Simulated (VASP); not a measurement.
# CdBr (Fm-3m) in VASP: single point with PBE

Aim: the single point of CdBr with PBE.

Program: VASP 6.6.1. These are calculated values, not measurements. Logs are shortened: lines on timing, memory, paths and dates and some standing lists are left out, and cuts for length are marked.

## Step 1: The cell of the first run

Symmetry: Fm-3m, No. 225, cubic system. The conventional cell has a = 6.180 Å, b = 6.180 Å, c = 6.180 Å, α = 90.00°, β = 90.00°, γ = 90.00°. Cd (site symmetry m-3m) has 6 Br at 3.09 Å within 4.1 Å. Br (site symmetry m-3m) has 6 Cd at 3.09 Å within 4.1 Å.

## Step 2: Single point, PBE

Input file INCAR:

```
SYSTEM = CdBr
PREC = Accurate
ENCUT = 500
EDIFF = 1E-6
ISMEAR = -1
SIGMA = 0.1
LREAL = .FALSE.
LASPH = .TRUE.
NELM = 120
ALGO = Normal
ISIF = 2
LWAVE = .FALSE.
LCHARG = .FALSE.
GGA = PE
NBANDS = 16
GGA_COMPAT = .FALSE.
```

Input file KPOINTS:

```
regular mesh
0
G
  9 9 9
  0 0 0
```

Input file POSCAR:

```
CdBr
1.0
    0.0000000000      3.0899660000      3.0899660000
    3.0899660000      0.0000000000      3.0899660000
    3.0899660000      3.0899660000      0.0000000000
Cd Br
1 1
Direct
    0.0000000000      0.0000000000      0.0000000000
    0.5000000000      0.5000000000      0.5000000000
```

Potentials or basis: VASP PAW PBE potentials, release 64 (Cd, Br).

Command:

```console
cat potpaw_PBE.64/Cd/POTCAR potpaw_PBE.64/Br/POTCAR > POTCAR
mpirun -np 1 vasp_std > vasp.out
```

OUTCAR:

```text
SYSTEM = CdBr
   PREC = Accurate
   ENCUT = 500
   EDIFF = 1E-6
   ISMEAR = -1
   LREAL = .FALSE.
   LASPH = .TRUE.
   NELM = 120
   ISIF = 2
   GGA = PE

 ion  position               nearest neighbor table
   1  0.000  0.000  0.000-   2 3.09   2 3.09   2 3.09   2 3.09   2 3.09   2 3.09
   2  0.500  0.500  0.500-   1 3.09   1 3.09   1 3.09   1 3.09   1 3.09   1 3.09

  LATTYP: Found a face centered cubic cell.
 ALAT       =     6.1799320000

  Lattice vectors:

 A1 = (   0.0000000000,   3.0899660000,   3.0899660000)
 A2 = (   3.0899660000,   0.0000000000,   3.0899660000)
 A3 = (   3.0899660000,   3.0899660000,   0.0000000000)

Analysis of symmetry for initial positions (statically):
=====================================================================
 Subroutine PRICEL returns:
 Original cell was already a primitive cell.

 Routine SETGRP: Setting up the symmetry group for a
 face centered cubic supercell.

 Subroutine GETGRP returns: Found 48 space group operations
 (whereof 48 operations were pure point group operations)
 out of a pool of 48 trial point group operations.

The static configuration has the point symmetry O_h .

Analysis of symmetry for dynamics (positions and initial velocities):
=====================================================================
 Subroutine PRICEL returns:
 Original cell was already a primitive cell.

 Routine SETGRP: Setting up the symmetry group for a
 face centered cubic supercell.

 Subroutine GETGRP returns: Found 48 space group operations
 (whereof 48 operations were pure point group operations)
 out of a pool of 48 trial point group operations.

The dynamic configuration has the point symmetry O_h .

 Subroutine INISYM returns: Found 48 space group operations
 (whereof 48 operations are pure point group operations),
 and found     1 'primitive' translations

----------------------------------------------------------------------------------------

                                     Primitive cell

  volume of cell :      59.0053

  direct lattice vectors                    reciprocal lattice vectors
     0.000000000  3.089966000  3.089966000    -0.161814078  0.161814078  0.161814078
     3.089966000  0.000000000  3.089966000     0.161814078 -0.161814078  0.161814078
     3.089966000  3.089966000  0.000000000     0.161814078  0.161814078 -0.161814078

  length of vectors
     4.369871824  4.369871824  4.369871824     0.280270205  0.280270205  0.280270205

  position of ions in fractional coordinates (direct lattice)
     0.000000000  0.000000000  0.000000000
     0.500000000  0.500000000  0.500000000

  ion indices of the primitive-cell ions
   primitive index   ion index
                 1           1
                 2           2

----------------------------------------------------------------------------------------

 KPOINTS: regular mesh

Automatic generation of k-mesh.
 Grid dimensions read from file:
 generate k-points for:    9    9    9

 Generating k-lattice:

  Cartesian coordinates                     Fractional coordinates (reciprocal lattice)
    -0.017979342  0.017979342  0.017979342     0.111111111  0.000000000  0.000000000
     0.017979342 -0.017979342  0.017979342     0.000000000  0.111111111  0.000000000
     0.017979342  0.017979342 -0.017979342     0.000000000  0.000000000  0.111111111

  Length of vectors
     0.031141134  0.031141134  0.031141134

  Shift w.r.t. Gamma in fractional coordinates (k-lattice)
     0.000000000  0.000000000  0.000000000

 Subroutine IBZKPT returns following result:
 ===========================================

 Found     35 irreducible k-points:

 Following reciprocal coordinates:
            Coordinates               Weight
  0.000000  0.000000  0.000000      1.000000
  0.111111  0.000000  0.000000      8.000000
  0.222222  0.000000  0.000000      8.000000
  0.333333  0.000000  0.000000      8.000000
  0.444444  0.000000  0.000000      8.000000
  0.111111  0.111111  0.000000      6.000000
[... 16 lines left out ...]
 -0.333333  0.333333  0.000000     12.000000
  0.444444  0.444444  0.000000      6.000000
 [... further k-points ...]
   k-points           NKPTS =     35   k-points in BZ     NKDIM =     35   number of bands    NBANDS=     16
   number of dos      NEDOS =    301   number of ions     NIONS =      2
   total plane-waves  NPLWV =  32768
   dimension x,y,z NGX =    32 NGY =   32 NGZ =   32
   dimension x,y,z NGXF=    64 NGYF=   64 NGZF=   64
   ions per type =               1   1
   NGX,Y,Z   is equivalent  to a cutoff of  12.17, 12.17, 12.17 a.u.
   NGXF,Y,Z  is equivalent  to a cutoff of  24.35, 24.35, 24.35 a.u.
 SYSTEM =  CdBr
   PREC   = accura    normal or accurate (medium, high low for compatibility)
   ISTART =      0    job   : 0-new  1-cont  2-samecut
   ICHARG =      2    charge: 1-file 2-atom 10-const
   ISPIN  =      1    spin polarized calculation?
   LNONCOLLINEAR =      F non collinear calculations
   LSORBIT =      F    spin-orbit coupling
   LASPH  =      T    aspherical Exc in radial PAW
   ENCUT  =  500.0 eV  36.75 Ry    6.06 a.u.   7.97  7.97  7.97*2*pi/ulx,y,z
   NELM   =    120;   NELMIN=  2; NELMDL= -5     # of ELM steps
   EDIFF  = 0.1E-05   stopping-criterion for ELM
   LREAL  =      F    real-space projection
   EDIFFG = 0.1E-04   stopping-criterion for IOM
   NSW    =      0    number of steps for IOM
   IBRION =     -1    ionic relax: 0-MD 1-quasi-New 2-CG
   NFREE  =      0    steps in history (QN), initial steepest desc. (CG)
   ISIF   =      2    stress and relaxation
   ISYM   =      2    0-nonsym 1-usesym 2-fastsym
   POTIM  = 0.5000    time-step for ionic-motion
   TEBEG  =    0.0;   TEEND  =   0.0 temperature during run
   PSTRESS=    0.0 pullay stress
   NELECT =      19.0000    total number of electrons
   NUPDOWN=      -1.0000    fix difference up-down
   EMIN   =  10.00;   EMAX   =-10.00  energy-range for DOS
   EFERMI =   0.00;   METHOD = LEGACY
   ISMEAR =    -1;   SIGMA  =   0.10  broadening in eV -4-tet -1-fermi 0-gaus
   EFERMI_NEDOS =   21; number of points for ismear=-14 and -15
   IALGO  =     38    algorithm
   IMIX   =      4    mixing-type and parameters
     AMIX     =   0.40;   BMIX     =  1.00
     AMIX_MAG =   1.60;   BMIX_MAG =  1.00
  volume/ion in A,a.u.               =      29.50       199.09
  Fermi-wavevector in a.u.,A,eV,Ry     =   1.122093  2.120449 17.131008  1.259094
  Thomas-Fermi vector in A             =   2.258751
   LORBIT       =      0    0 simple, 1 ext, 2 COOP (PROOUT), +10 PAW based schemes
   GGA     = PE    functional components
   LHFCALC =     F    Hartree Fock is set to
   AEXX    =    0.0000 exact exchange contribution
   IVDW    =     0    specifies the selected vdW correction
   LEPSILON=     F    determine dielectric tensor
   LRPA    =     F    only Hartree local field effects (RPA)
 non-spin polarized calculation
  energy-cutoff  :      500.00
  volume of cell :       59.01
 maximum number of plane-waves:      1516
   NGX = 15   NGY = 15   NGZ = 15

 number of electron      19.0000007 magnetization

 Free energy of the ion-electron system (eV)
  ---------------------------------------------------
  ext. energy  EPLUGINS =         0.00000000
  ---------------------------------------------------
  free energy    TOTEN  =        -3.06020340 eV

  energy without entropy =       -3.02397888  energy(sigma->0) =       -3.04209114

 E-fermi :   2.0724     XC(G=0):  -8.9059

 val. band max:        2.0075530507   @ k =   0.4444   0.2222   0.0000
 cond. band min:       2.1444364794   @ k =  -0.3333   0.3333   0.0000
 fundamental gap:      0.1368834287
 Fermi energy:         2.0724193535

 k-point     1 :       0.0000    0.0000    0.0000
  band No.  band energies     occupation
      1     -14.0293      2.00000
      2      -6.5000      2.00000
      3      -6.5000      2.00000
      4      -6.4950      2.00000
      5      -6.4950      2.00000
      6      -6.4950      2.00000
[... 8 lines left out ...]
     15       9.3205      0.00000
     16       9.3205      0.00000

 k-point     2 :       0.1111    0.0000    0.0000
  band No.  band energies     occupation
      1     -14.0019      2.00000
      2      -6.5176      2.00000
      3      -6.5176      2.00000
      4      -6.4986      2.00000
      5      -6.4870      2.00000
      6      -6.4870      2.00000
[... 8 lines left out ...]
     15       9.5506      0.00000
     16       9.6488      0.00000

 k-point     3 :       0.2222    0.0000    0.0000
  band No.  band energies     occupation
      1     -13.9308      2.00000
      2      -6.5628      2.00000
      3      -6.5628      2.00000
      4      -6.5115      2.00000
      5      -6.4654      2.00000
      6      -6.4654      2.00000
[... 8 lines left out ...]
     15      10.1580      0.00000
     16      10.1580      0.00000

 k-point     4 :       0.3333    0.0000    0.0000
  band No.  band energies     occupation
      1     -13.8471      2.00000
      2      -6.6130      2.00000
      3      -6.6130      2.00000
      4      -6.5346      2.00000
      5      -6.4406      2.00000
      6      -6.4406      2.00000
[... 8 lines left out ...]
     15      11.1256      0.00000
     16      11.1256      0.00000
[... 324 lines left out ...]
 k-point    22 :      -0.4444    0.3333    0.0000
  band No.  band energies     occupation
      1     -13.7627      2.00000
      2      -6.5326      2.00000
      3      -6.5318      2.00000
      4      -6.4413      2.00000
      5      -6.4061      2.00000
      6      -6.3984      2.00000
[... 8 lines left out ...]
     15      12.8698      0.00000
     16      13.5619      0.00000

 k-point    23 :      -0.3333    0.3333    0.0000
  band No.  band energies     occupation
      1     -13.7596      2.00000
      2      -6.5835      2.00000
      3      -6.5410      2.00000
      4      -6.4622      2.00000
      5      -6.4173      2.00000
      6      -6.4091      2.00000
[... 8 lines left out ...]
     15      11.7949      0.00000
     16      13.2041      0.00000

 k-point    24 :       0.4444    0.4444    0.0000
  band No.  band energies     occupation
      1     -13.7757      2.00000
      2      -6.5450      2.00000
      3      -6.4599      2.00000
      4      -6.3991      2.00000
      5      -6.3991      2.00000
      6      -6.3630      2.00000
[... 8 lines left out ...]
     15      13.3075      0.00000
     16      14.0413      0.00000

 [... further k-points ...]

------------------------ aborting loop because EDIFF is reached ----------------------------------------

  FORCE on cell =-STRESS in cart. coord.  units (eV):
  Direction    XX          YY          ZZ          XY          YZ          ZX
  --------------------------------------------------------------------------------------
  -------------------------------------------------------------------------------------
  Total        0.3165625      0.3165625      0.3165625      0.0000000      0.0000000      0.0000000
  in kB        8.5956532      8.5956532      8.5956532      0.0000000      0.0000000      0.0000000
  external PRESSURE =       8.5956532 kB  Pullay stress =       0.0000000 kB

 VOLUME and BASIS-vectors are now :
 -----------------------------------------------------------------------------
  energy-cutoff  :      500.00
  volume of cell :       59.01
      direct lattice vectors                 reciprocal lattice vectors
     0.000000000  3.089966000  3.089966000    -0.161814078  0.161814078  0.161814078
     3.089966000  0.000000000  3.089966000     0.161814078 -0.161814078  0.161814078
     3.089966000  3.089966000  0.000000000     0.161814078  0.161814078 -0.161814078

 POSITION                                       TOTAL-FORCE (eV/Angst)
 -----------------------------------------------------------------------------------
      0.00000      0.00000      0.00000        -0.000000     -0.000000     -0.000000
      3.08997      3.08997      3.08997         0.000000      0.000000      0.000000
 -----------------------------------------------------------------------------------
    total drift:                                0.000000     -0.000000     -0.000000

  FREE ENERGIE OF THE ION-ELECTRON SYSTEM (eV)
  ---------------------------------------------------
  free  energy   TOTEN  =        -3.0602033987 eV

  energy  without entropy=       -3.0239788804  energy(sigma->0) =       -3.04209114
```

It took 13 s on 1 thread of Intel Xeon 8481C, shared host; peak memory 0.19 GiB.

Results:

```
Free energy            : -3.0602 eV
Pressure               : 0.9 GPa
Band gap on the k mesh : zero (an odd number of electrons rules out a gap without spin polarisation)
```

Levels at points of the mesh, in eV from the Fermi level:
```csv
k point,band 6,band 7,band 8,band 9,band 10,band 11,band 12,band 13,band 14,band 15
"(0.00, 0.00, 0.00)",-8.57,-3.50,-3.50,-3.50,-2.59,7.03,7.03,7.03,7.25,7.25
```

Caveat: an odd number of electrons without spin polarisation forces a metal; a magnetic or distorted state may lie lower.

The gap in the log of VASP goes by the Fermi energy; the results here count the filled bands.